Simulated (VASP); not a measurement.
Here is a VASP 6.6.1 calculation.

INCAR

```
SYSTEM = Ge
PREC = Accurate
ENCUT = 500
EDIFF = 1E-6
ISMEAR = 1
SIGMA = 0.1
LREAL = .FALSE.
LASPH = .TRUE.
NELM = 120
ALGO = Normal
ISIF = 2
LWAVE = .FALSE.
LCHARG = .TRUE.
GGA = PS
LELF = .TRUE.
LVHAR = .TRUE.
NBANDS = 21
GGA_COMPAT = .FALSE.
```

Contents of KPOINTS:

```
regular mesh
0
G
  6 6 6
  0 0 0
```

Contents of POSCAR:

```
Ge
1.0
    0.0000000000      2.8383084411      2.8383084411
    2.8383084411      0.0000000000      2.8383084411
    2.8383084411      2.8383084411      0.0000000000
Ge
2
Direct
    0.0000000000      0.0000000000      0.0000000000
    0.2500000000      0.2500000000      0.2500000000
```

Potentials or basis: VASP PAW PBE potentials, release 64 (Ge_d).

Run with:

```bash
$ cat potpaw_PBE.64/Ge_d/POTCAR > POTCAR
$ mpirun -np 1 vasp_std > vasp.out
```

Predict the band gap on the k mesh.

zero (filled and empty bands touch).

What does it give for the pressure?

-0.1 GPa.

Caveat: semilocal functionals underestimate gaps, and a narrow one can read as zero; the PAW data sets were made with another functional, which shifts forces and pressure a little.

**Experimental background.**

From “Electronic and optical properties of SixGe1-x-ySny alloys lattice-matched to Ge”, 2021, arxiv:2109.02782, for a bulk crystal of Ge at 293 K: band gap 0.666 eV (indirect).

Measured gap of Ge: 0.666 eV (indirect; 293 K; “Electronic and optical properties of SixGe1-x-ySny alloys lattice-matched to Ge”, 2021, arxiv:2109.02782). This calculation gives 0.00 eV (-0.67 eV). 3 values of this kind are on record (0.666 to 0.807 eV); this one was drawn at random among those near their median. Spin-orbit coupling on Ge is left out. The value is that of PBEsol on a finite k mesh, which can miss the band edges, without temperature or zero-point motion. Semilocal functionals fall short of measured gaps as a rule.

Time and hardware: the PBEsol single point behind this (2 atoms in its input) took 15 s of wall time on one MPI rank of Intel Xeon 8481C. The host was shared with other jobs.
